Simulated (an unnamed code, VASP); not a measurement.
Two plane-wave programs on SnTe3As

```
Sn Te As
1.0
     5.65907    0.00000    0.00000
     0.00000    5.65907    0.00000
     0.00000    0.00000    5.65907
Sn Te As
1 3 1
Cartesian
  0.0000 0.0000 0.0000
  2.8295 0.0000 0.0000
  0.0000 2.8295 0.0000
  0.0000 0.0000 2.8295
  2.8295 2.8295 2.8295
```

Alike in both runs: functional PBE; k mesh 4 × 4 × 4; occupations gaussian, width 0.1 eV; no spin polarisation.

The unnamed code relaxed the structure, and its values are those at the end. VASP's run is a single point on that final structure, the one shown.

```csv
,VASP,unnamed code
version,VASP 6.6.1,unnamed code
potentials or method,"VASP PAW PBE potentials, release 64 (Sn_d, Te, As)","scalar-relativistic, plane waves, PAW"
plane-wave cutoff (eV),500,420
valence electrons in the cell,37,77
```

```tsv
	VASP	unnamed code	unnamed code less VASP
gap on the k mesh at the Fermi level (eV)	none	none	-
pressure (GPa)	0.1	0.1	+0.02
```

A gap of «none» marks a metal or a gap that the smearing closes. VASP's potentials hold 37 valence electrons a cell and the unnamed code's 77, so a difference there can come from the potentials and not from the codes.

Neither program's run includes spin-orbit coupling.

How long it took:

- unnamed code: 25 s of wall time on 1 thread of an Intel Xeon at 2.7 GHz, started by `dft run input.yaml --threads 1 --pin off --max-ram 2560MiB --backend cpu --events-out ev --progress --plain --runs-dir out`.

Each time is that of a single run on a shared host, so it is rough. The unnamed code's time covers its whole relaxation, of 3 steps. The unnamed code was a development build. These times show the scale of the cost.
